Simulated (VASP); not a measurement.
A run of VASP 6.6.1:

The input INCAR:

```
SYSTEM = PtICl
  PREC = Accurate
  ENCUT = 500
  EDIFF = 1E-6
  ISMEAR = 0
  SIGMA = 0.15
  LREAL = .FALSE.
  LASPH = .TRUE.
  NELM = 120
  ALGO = Normal
  ISIF = 2
  LWAVE = .FALSE.
  LCHARG = .FALSE.
  GGA = PE
  NBANDS = 33
  GGA_COMPAT = .FALSE.
```

File KPOINTS:

```
regular mesh
0
G
  3 3 2
  0 0 0
```

Contents of POSCAR:

```
PtICl
1.0
    5.5211697158      0.0000000000      0.0000000000
   -2.7605848579      4.7814732325      0.0000000000
    0.0000000000      0.0000000000      5.2855976981
Pt I Cl
2 2 2
Direct
    0.3333333333      0.6666666667      0.5000000000
    0.6666666667      0.3333333333      0.5000000000
    0.3333333333      0.6666666667      0.0000000000
    0.6666666667      0.3333333333      0.0000000000
    0.0000000000      0.0000000000      0.2584186969
    0.0000000000      0.0000000000      0.7415813031
```

Potentials or basis: VASP PAW PBE potentials, release 64 (Pt, I, Cl).

Launch:

```console
$ cat potpaw_PBE.64/Pt/POTCAR potpaw_PBE.64/I/POTCAR potpaw_PBE.64/Cl/POTCAR > POTCAR
$ mpirun -np 1 vasp_std > vasp.out
```

Hardware: 1 thread of Intel Xeon 8481C, with other jobs on the host.

Q: How long does it take, and how much memory?

A: It took 25 s on 1 thread of Intel Xeon 8481C, on a shared host, peak memory 0.25 GiB. Counts: scf iterations 14, k points 6.
